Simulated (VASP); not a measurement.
# Be2SeO4 in VASP: notebook

Be2SeO4 is run at these levels: PBE; tasks: single point.

Everything below comes from runs of VASP 6.6.1. Logs are shortened: lines on timing, memory, paths and dates and some standing lists are left out, and cuts for length are marked.

### 1 The cell of the first run

Symmetry: I4/mmm, No. 139, tetragonal system. The conventional cell has a = 4.047 Å, b = 4.047 Å, c = 9.108 Å, α = 90.00°, β = 90.00°, γ = 90.00°. Within 1.9 Å of Be (site symmetry 4mm) lie 1 O at 1.41 Å. Within 2.5 Å of Se (site symmetry 4/mmm) lie 6 O at 1.89 to 2.02 Å. O (site symmetry mmm) has 2 Se at 2.02 Å and 4 Be at 2.38 Å and 8 O at 2.77 to 2.86 Å within 2.9 Å. Within 1.9 Å of O (site symmetry 4mm) lie 1 Be at 1.41 Å and 1 Se at 1.89 Å.

The cell was generated, and may not be a known phase.

### 2 Single point, PBE

Input file INCAR:

```
SYSTEM = Be2SeO4
PREC     = Accurate       ! precision mode
ENCUT    = 600            ! plane-wave cutoff, eV
EDIFF    = 1E-6           ! SCF threshold, eV
ISMEAR   = 0              ! smearing method
SIGMA    = 0.15           ! smearing width, eV
LREAL    = .FALSE.        ! projectors in reciprocal space
LASPH    = .TRUE.         ! aspherical terms in the spheres
NELM     = 120            ! most SCF steps
ALGO     = Normal         ! electronic algorithm
ISIF     = 2              ! what is computed and relaxed
LWAVE    = .FALSE.        ! write WAVECAR
LCHARG   = .FALSE.        ! write CHGCAR
GGA      = PE             ! functional
NBANDS   = 26             ! bands
GGA_COMPAT= .FALSE.
```

Input file KPOINTS:

```
Automatic mesh
0
G
  5 5 5
  0 0 0
```

Input file POSCAR:

```
Be2SeO4
1.0
   -2.0233613016      2.0233613016      4.5542304393
    2.0233613016     -2.0233613016      4.5542304393
    2.0233613016      2.0233613016     -4.5542304393
Be Se O
2 1 4
Direct
    0.3632725107      0.3632725107      0.0000000000
    0.6367274893      0.6367274893      0.0000000000
    0.0000000000      0.0000000000      0.0000000000
    0.5000000000      0.0000000000      0.5000000000
    0.0000000000      0.5000000000      0.5000000000
    0.2080363287      0.2080363287      0.0000000000
    0.7919636713      0.7919636713      0.0000000000
```

Potentials or basis: VASP PAW PBE potentials, release 64 (Be, Se, O).

Started as:

```
cat potpaw_PBE.64/Be/POTCAR potpaw_PBE.64/Se/POTCAR potpaw_PBE.64/O/POTCAR > POTCAR
mpirun -np 1 vasp_std > vasp.out
```

OUTCAR:

```text
SYSTEM = Be2SeO4
   PREC = Accurate
   ENCUT = 600
   EDIFF = 1E-6
   ISMEAR = 0
   LREAL = .FALSE.
   LASPH = .TRUE.
   NELM = 120
   ISIF = 2
   GGA = PE

 ion  position               nearest neighbor table
   1  0.363  0.363  0.000-   6 1.41
   2  0.637  0.637  0.000-   7 1.41
   3  0.000  0.000  0.000-   6 1.89   7 1.89   4 2.02   5 2.02   5 2.02   4 2.02
   4  0.500  0.000  0.500-   3 2.02   3 2.02
   5  0.000  0.500  0.500-   3 2.02   3 2.02
   6  0.208  0.208  0.000-   1 1.41   3 1.89
   7  0.792  0.792  0.000-   2 1.41   3 1.89

  LATTYP: Found a body centered tetragonal cell.
 ALAT       =     4.0467226032
 C/A-ratio  =     2.2508241290

  Lattice vectors:

 A1 = (  -2.0233613016,   2.0233613016,   4.5542304393)
 A2 = (   2.0233613016,  -2.0233613016,   4.5542304393)
 A3 = (   2.0233613016,   2.0233613016,  -4.5542304393)

Analysis of symmetry for initial positions (statically):
=====================================================================
 Subroutine PRICEL returns:
 Original cell was already a primitive cell.

 Routine SETGRP: Setting up the symmetry group for a
 body centered tetragonal supercell.

 Subroutine GETGRP returns: Found 16 space group operations
 (whereof 16 operations were pure point group operations)
 out of a pool of 16 trial point group operations.

The static configuration has the point symmetry D_4h.

Analysis of symmetry for dynamics (positions and initial velocities):
=====================================================================
 Subroutine PRICEL returns:
 Original cell was already a primitive cell.

 Routine SETGRP: Setting up the symmetry group for a
 body centered tetragonal supercell.

 Subroutine GETGRP returns: Found 16 space group operations
 (whereof 16 operations were pure point group operations)
 out of a pool of 16 trial point group operations.

The dynamic configuration has the point symmetry D_4h.

 Subroutine INISYM returns: Found 16 space group operations
 (whereof 16 operations are pure point group operations),
 and found     1 'primitive' translations

----------------------------------------------------------------------------------------

                                     Primitive cell

  volume of cell :      74.5799

  direct lattice vectors                    reciprocal lattice vectors
    -2.023361302  2.023361302  4.554230439     0.000000000  0.247113553  0.109788033
     2.023361302 -2.023361302  4.554230439     0.247113553  0.000000000  0.109788033
     2.023361302  2.023361302 -4.554230439     0.247113553  0.247113553  0.000000000

  length of vectors
     5.378568286  5.378568286  5.378568286     0.270404364  0.270404364  0.349471338

  position of ions in fractional coordinates (direct lattice)
     0.363272511  0.363272511  0.000000000
     0.636727489  0.636727489  0.000000000
     0.000000000  0.000000000  0.000000000
     0.500000000  0.000000000  0.500000000
     0.000000000  0.500000000  0.500000000
     0.208036329  0.208036329  0.000000000
     0.791963671  0.791963671  0.000000000

  ion indices of the primitive-cell ions
   primitive index   ion index
                 1           1
                 2           2
                 3           3
                 4           4
                 5           5
                 6           6
                 7           7

----------------------------------------------------------------------------------------

 KPOINTS: Automatic mesh

Automatic generation of k-mesh.
 Grid dimensions read from file:
 generate k-points for:    5    5    5

 Generating k-lattice:

  Cartesian coordinates                     Fractional coordinates (reciprocal lattice)
     0.000000000  0.049422711  0.021957607     0.200000000  0.000000000  0.000000000
     0.049422711  0.000000000  0.021957607     0.000000000  0.200000000  0.000000000
     0.049422711  0.049422711  0.000000000     0.000000000  0.000000000  0.200000000

  Length of vectors
     0.054080873  0.054080873  0.069894268

  Shift w.r.t. Gamma in fractional coordinates (k-lattice)
     0.000000000  0.000000000  0.000000000

 Subroutine IBZKPT returns following result:
 ===========================================

 Found     18 irreducible k-points:

 Following reciprocal coordinates:
            Coordinates               Weight
  0.000000  0.000000  0.000000      1.000000
  0.200000  0.000000  0.000000      8.000000
  0.400000  0.000000 -0.000000      8.000000
  0.200000  0.200000  0.000000      8.000000
  0.400000  0.200000 -0.000000     16.000000
 -0.400000  0.200000  0.000000     16.000000
[... 10 lines left out ...]
 -0.400000  0.400000  0.400000      4.000000
 -0.400000 -0.400000  0.400000      2.000000
   k-points           NKPTS =     18   k-points in BZ     NKDIM =     18   number of bands    NBANDS=     26
   number of dos      NEDOS =    301   number of ions     NIONS =      7
   total plane-waves  NPLWV = 110592
   dimension x,y,z NGX =    48 NGY =   48 NGZ =   48
   dimension x,y,z NGXF=    96 NGYF=   96 NGZF=   96
   ions per type =               2   1   4
   NGX,Y,Z   is equivalent  to a cutoff of  14.84, 14.84, 14.84 a.u.
   NGXF,Y,Z  is equivalent  to a cutoff of  29.67, 29.67, 29.67 a.u.
 SYSTEM =  Be2SeO4
   PREC   = accura    normal or accurate (medium, high low for compatibility)
   ISTART =      0    job   : 0-new  1-cont  2-samecut
   ICHARG =      2    charge: 1-file 2-atom 10-const
   ISPIN  =      1    spin polarized calculation?
   LNONCOLLINEAR =      F non collinear calculations
   LSORBIT =      F    spin-orbit coupling
   LASPH  =      T    aspherical Exc in radial PAW
   ENCUT  =  600.0 eV  44.10 Ry    6.64 a.u.  10.74 10.74 10.74*2*pi/ulx,y,z
   NELM   =    120;   NELMIN=  2; NELMDL= -5     # of ELM steps
   EDIFF  = 0.1E-05   stopping-criterion for ELM
   LREAL  =      F    real-space projection
[... 7 lines left out ...]
   TEBEG  =    0.0;   TEEND  =   0.0 temperature during run
   PSTRESS=    0.0 pullay stress
   NELECT =      34.0000    total number of electrons
   NUPDOWN=      -1.0000    fix difference up-down
   EMIN   =  10.00;   EMAX   =-10.00  energy-range for DOS
   EFERMI =   0.00;   METHOD = LEGACY
   ISMEAR =     0;   SIGMA  =   0.15  broadening in eV -4-tet -1-fermi 0-gaus
   EFERMI_NEDOS =   21; number of points for ismear=-14 and -15
   IALGO  =     38    algorithm
   IMIX   =      4    mixing-type and parameters
     AMIX     =   0.40;   BMIX     =  1.00
     AMIX_MAG =   1.60;   BMIX_MAG =  1.00
  volume/ion in A,a.u.               =      10.65        71.90
  Fermi-wavevector in a.u.,A,eV,Ry     =   1.259971  2.381000 21.599611  1.587527
  Thomas-Fermi vector in A             =   2.393504
   LORBIT       =      0    0 simple, 1 ext, 2 COOP (PROOUT), +10 PAW based schemes
   GGA     = PE    functional components
   LHFCALC =     F    Hartree Fock is set to
   AEXX    =    0.0000 exact exchange contribution
   IVDW    =     0    specifies the selected vdW correction
   LEPSILON=     F    determine dielectric tensor
   LRPA    =     F    only Hartree local field effects (RPA)
 non-spin polarized calculation
 Gauss-broadening in eV      SIGMA  =   0.15
  energy-cutoff  :      600.00
  volume of cell :       74.58
 maximum number of plane-waves:      2519
 NGX is ok and might be reduce to    48
   NGX = 21   NGY = 21   NGZ = 21

 number of electron      33.9999999 magnetization

 Free energy of the ion-electron system (eV)
  ---------------------------------------------------
  ext. energy  EPLUGINS =         0.00000000
  ---------------------------------------------------
  free energy    TOTEN  =       -36.02570418 eV

  energy without entropy =      -36.01762209  energy(sigma->0) =      -36.02166313

 E-fermi :   3.7689     XC(G=0): -10.1979

 val. band max:        3.6638868814   @ k =  -0.4000  -0.4000   0.4000
 cond. band min:       3.7741537969   @ k =   0.4000   0.4000  -0.0000
 fundamental gap:      0.1102669154
 Fermi energy:         3.7689457859

 k-point     1 :       0.0000    0.0000    0.0000
  band No.  band energies     occupation
      1     -17.3490      2.00000
      2     -14.4063      2.00000
      3     -13.9648      2.00000
      4     -13.9036      2.00000
      5      -7.4087      2.00000
      6      -4.9270      2.00000
[... 18 lines left out ...]
     25      11.7852      0.00000
     26      12.3835      0.00000

 k-point     2 :       0.2000    0.0000    0.0000
  band No.  band energies     occupation
      1     -17.1349      2.00000
      2     -14.6204      2.00000
      3     -14.0840      2.00000
      4     -13.8627      2.00000
      5      -8.2684      2.00000
      6      -4.8192      2.00000
[... 18 lines left out ...]
     25      11.6991      0.00000
     26      12.0181      0.00000

 k-point     3 :       0.4000    0.0000   -0.0000
  band No.  band energies     occupation
      1     -16.6235      2.00000
      2     -15.1810      2.00000
      3     -14.1801      2.00000
      4     -13.8808      2.00000
      5      -8.9238      2.00000
      6      -4.6196      2.00000
[... 18 lines left out ...]
     25      11.3153      0.00000
     26      11.9669      0.00000

 k-point     4 :       0.2000    0.2000    0.0000
  band No.  band energies     occupation
      1     -16.9014      2.00000
      2     -14.7397      2.00000
      3     -14.2089      2.00000
      4     -13.9117      2.00000
      5      -8.9631      2.00000
      6      -3.7926      2.00000
[... 18 lines left out ...]
     25      11.7812      0.00000
     26      11.9585      0.00000
[... 322 lines left out ...]
      1     -17.3056      2.00000
      2     -14.4077      2.00000
      3     -14.2467      2.00000
      4     -13.7184      2.00000
      5      -7.3481      2.00000
      6      -4.9689      2.00000
[... 18 lines left out ...]
     25      12.3702      0.00000
     26      12.3733      0.00000

 k-point    17 :      -0.4000    0.4000    0.4000
  band No.  band energies     occupation
      1     -17.0210      2.00000
      2     -14.6298      2.00000
      3     -14.4699      2.00000
      4     -13.7193      2.00000
      5      -8.0960      2.00000
      6      -4.9112      2.00000
[... 18 lines left out ...]
     25      11.5770      0.00000
     26      12.0439      0.00000

 k-point    18 :      -0.4000   -0.4000    0.4000
  band No.  band energies     occupation
      1     -17.2298      2.00000
      2     -14.4978      2.00000
      3     -14.4099      2.00000
      4     -13.6275      2.00000
      5      -7.2438      2.00000
      6      -5.0342      2.00000
[... 18 lines left out ...]
     25      12.5594      0.00000
     26      12.5594      0.00000

------------------------ aborting loop because EDIFF is reached ----------------------------------------

  FORCE on cell =-STRESS in cart. coord.  units (eV):
  Direction    XX          YY          ZZ          XY          YZ          ZX
  --------------------------------------------------------------------------------------
  -------------------------------------------------------------------------------------
  Total       -0.0961776     -0.0961776     -0.3441566      0.0000000     -0.0000000      0.0000000
  in kB       -2.0661542     -2.0661542     -7.3934093      0.0000000     -0.0000000      0.0000000
  external PRESSURE =      -3.8419059 kB  Pullay stress =       0.0000000 kB

 VOLUME and BASIS-vectors are now :
 -----------------------------------------------------------------------------
  energy-cutoff  :      600.00
  volume of cell :       74.58
      direct lattice vectors                 reciprocal lattice vectors
    -2.023361302  2.023361302  4.554230439     0.000000000  0.247113553  0.109788033
     2.023361302 -2.023361302  4.554230439     0.247113553  0.000000000  0.109788033
     2.023361302  2.023361302 -4.554230439     0.247113553  0.247113553  0.000000000

 POSITION                                       TOTAL-FORCE (eV/Angst)
 -----------------------------------------------------------------------------------
      0.00000      0.00000      3.30885         0.000000      0.000000     -0.085486
      0.00000      0.00000      5.79961        -0.000000     -0.000000      0.085486
      0.00000      0.00000      0.00000         0.000000      0.000000     -0.000000
      0.00000      2.02336      0.00000         0.000000      0.000000     -0.000000
      2.02336      0.00000      0.00000         0.000000      0.000000     -0.000000
      0.00000      0.00000      1.89489         0.000000      0.000000      0.097960
      0.00000      0.00000      7.21357        -0.000000     -0.000000     -0.097960
 -----------------------------------------------------------------------------------
    total drift:                                0.000000      0.000000     -0.000000

  FREE ENERGIE OF THE ION-ELECTRON SYSTEM (eV)
  ---------------------------------------------------
  free  energy   TOTEN  =       -36.0257041824 eV

  energy  without entropy=      -36.0176220874  energy(sigma->0) =      -36.02166313
```

Run time: 82 s. Hardware: 1 thread of Intel Xeon 8481C, shared host; peak memory 0.33 GiB.

Results:

| Property | Result |
| --- | --- |
| Free energy | -36.0257 eV |
| Pressure | -0.4 GPa |
| Largest force | 0.098 eV/Å |
| Band gap on the k mesh | zero (bands 17 and 18 overlap by 0.29 eV) |

Forces in eV/Å, atoms in the order of the input:
```
Be   0.000  0.000 -0.085
Be   0.000  0.000  0.085
Se   0.000  0.000  0.000
O    0.000  0.000  0.000
O    0.000  0.000  0.000
O    0.000  0.000  0.098
O    0.000  0.000 -0.098
```

Stress tensor (GPa, compression positive):
```
-0.21  0.00  0.00
 0.00 -0.21  0.00
 0.00  0.00 -0.74
```

Levels at points of the mesh, in eV from the Fermi level:
```
           k point  band 14  band 15  band 16  band 17  band 18  band 19  band 20  band 21
(0.00, 0.00, 0.00)    -2.91    -2.31    -1.09    -1.09    -0.29     6.13     6.31     6.31
```

Caveat: semilocal functionals underestimate gaps, and a narrow one can read as zero.

### 3 Single point, PBE

This run uses another cell than the first one, of 9.43 Å³/atom.

Input file INCAR:

```
PREC = Accurate
ENCUT = 600
EDIFF = 1E-6
ISMEAR = 0
SIGMA = 0.15
LREAL = False
LASPH = True
NELM = 120
ALGO = Normal
ISIF = 2
LWAVE = False
LCHARG = True
GGA = PE
LELF = True
LVHAR = True
NBANDS = 26
GGA_COMPAT = False
```

Input file KPOINTS:

```
regular mesh
0
Gamma
  3 3 3
```

Input file POSCAR:

```
Be2SeO4
1.0
   -2.5304455428      2.5304455428      2.5781663654
    2.5304455428     -2.5304455428      2.5781663654
    2.5304455428      2.5304455428     -2.5781663654
Be Se O
2 1 4
Direct
    0.7500000000      0.2500000000      0.5000000000
    0.2500000000      0.7500000000      0.5000000000
    0.0000000000      0.0000000000      0.0000000000
    0.2581044003      0.2581044003      0.5162088007
    0.2581044003      0.7418955997      0.0000000000
    0.7418955997      0.7418955997      0.4837911993
    0.7418955997      0.2581044003      0.0000000000
```

Potentials or basis: VASP PAW PBE potentials, release 64 (Be, Se, O).

Started as:

```
cat potpaw_PBE.64/Be/POTCAR potpaw_PBE.64/Se/POTCAR potpaw_PBE.64/O/POTCAR > POTCAR
mpirun -np 1 vasp_std > vasp.out
```

It took 24 s on 1 thread of Intel Xeon 8481C, shared host; peak memory 0.21 GiB.

It converged, with:

```
Free energy            : -33.2628 eV
Pressure               : 0.3 GPa
Largest force          : 0.085 eV/Å
Band gap on the k mesh : zero (bands 17 and 18 overlap by 1.48 eV)
```

Forces on the atoms (eV/Å):
```
Be   0.000  0.000  0.000
Be   0.000  0.000  0.000
Se   0.000  0.000  0.000
O    0.060  0.060  0.000
O   -0.060  0.060  0.000
O   -0.060 -0.060  0.000
O    0.060 -0.060  0.000
```

Stress tensor (GPa, compression positive):
```
 0.52  0.00  0.00
 0.00  0.52  0.00
 0.00  0.00 -0.27
```

Levels at points of the mesh, in eV from the Fermi level:
```
           k point  band 14  band 15  band 16  band 17  band 18  band 19  band 20  band 21
(0.00, 0.00, 0.00)    -2.20    -2.10    -1.36    -1.29    -1.21     0.81     2.33     6.84
```

Caveat: the k points lie up to 0.58 Å⁻¹ apart, too coarse for converged energies and pressures of a metal.

### 4 Single point, PBE

Input file INCAR:

```
SYSTEM = Be2SeO4
  PREC = Accurate
  ENCUT = 600
  EDIFF = 1E-6
  ISMEAR = 0
  SIGMA = 0.15
  LREAL = .False.
  LASPH = .True.
  NELM = 120
  ALGO = Normal
  ISIF = 2
  LWAVE = .False.
  LCHARG = .False.
  GGA = PE
  NBANDS = 26
  GGA_COMPAT = .False.
```

Input file KPOINTS:

```
Automatic mesh
0
Gamma
  4 4 4
  0 0 0
```

Input file POSCAR:

```
Be2SeO4
1.0
    0.0000000000      2.8679365280      4.5281342718
    2.8680249658      0.0000000000      4.5281342718
    2.8680249658      2.8679365280      0.0000000000
Be Se O
2 1 4
Direct
    0.3652839272      0.3652839272      0.6347160728
    0.6347160728      0.6347160728      0.3652839272
    0.0000000000      0.0000000000      0.0000000000
    0.0000000000      0.0000000000      0.5000000000
    0.5000000000      0.5000000000      0.0000000000
    0.2086252123      0.2086252123      0.7913747877
    0.7913747877      0.7913747877      0.2086252123
```

Started as:

```
cat potpaw_PBE.64/Be/POTCAR potpaw_PBE.64/Se/POTCAR potpaw_PBE.64/O/POTCAR > POTCAR
mpirun -np 1 vasp_std > vasp.out
```

Run time: 52 s. Hardware: 1 thread of Intel Xeon 8481C, shared host; peak memory 0.26 GiB.

The run converged. Its results:

```
Free energy            : -35.9391 eV
Pressure               : -0.6 GPa
Largest force          : 0.095 eV/Å
Band gap on the k mesh : zero (bands 17 and 18 overlap by 1.36 eV)
```

Forces in eV/Å, atoms in the order of the input:
```
Be   0.000  0.000 -0.095
Be   0.000  0.000  0.095
Se   0.000  0.000  0.000
O    0.000  0.000  0.000
O    0.000  0.000  0.000
O    0.000  0.000  0.069
O    0.000  0.000 -0.069
```

Stress tensor (GPa, compression positive):
```
-0.37  0.00  0.00
 0.00 -0.36  0.00
 0.00  0.00 -1.00
```

Levels at points of the mesh, in eV from the Fermi level:
| k point | band 14 | band 15 | band 16 | band 17 | band 18 | band 19 | band 20 | band 21 |
| --- | --- | --- | --- | --- | --- | --- | --- | --- |
| (0.00, 0.00, 0.00) | -3.24 | -2.72 | -1.51 | -1.51 | -0.70 | 5.79 | 5.87 | 5.87 |
| (0.50, 0.00, 0.00) | -2.59 | -2.38 | -2.02 | -0.94 | 1.08 | 2.34 | 5.30 | 5.36 |
| (0.50, 0.50, 0.00) | -2.85 | -2.85 | -1.82 | -1.82 | -0.51 | 5.10 | 5.52 | 5.52 |
| (0.50, 0.00, 0.50) | -2.41 | -2.00 | -1.37 | 0.53 | 0.66 | 0.73 | 3.79 | 3.82 |
| (0.00, 0.50, 0.50) | -2.41 | -2.00 | -1.37 | 0.53 | 0.66 | 0.73 | 3.79 | 3.82 |

Caveat: the k points lie up to 0.42 Å⁻¹ apart, too coarse for converged energies and pressures of a metal.

### 5 Summary

| cell | k mesh | gap on the mesh (eV) | pressure (GPa) | largest force (eV/Å) |
| --- | --- | --- | --- | --- |
| a = 5.379 Å, angles 135.8, 135.8, 64.3°, 7 atoms, atomic positions A | 5 × 5 × 5 | none | -0.4 | 0.10 |
| a = 4.411 Å, angles 110.0, 110.0, 108.5°, 7 atoms, atomic positions B | 3 × 3 × 3 | none | 0.3 | 0.09 |
| a = 5.360, b = 5.360, c = 4.056 Å, angles 67.8, 67.8, 44.5°, 7 atoms, atomic positions C | 4 × 4 × 4 | none | -0.6 | 0.09 |

Alike in all rows: task single point; level PBE; potentials or basis VASP PAW PBE potentials, release 64 (Be, Se, O); no spin polarisation; cutoff (eV) 600; smearing gaussian 0.15 eV.

Caveats: some runs use coarse meshes; semilocal functionals underestimate gaps, and a narrow one can read as zero (at least some runs).

Total energies depend on the potentials used, so only differences within one code and one set of settings carry meaning.

The gap in the log of VASP goes by the Fermi energy; the results here count the filled bands.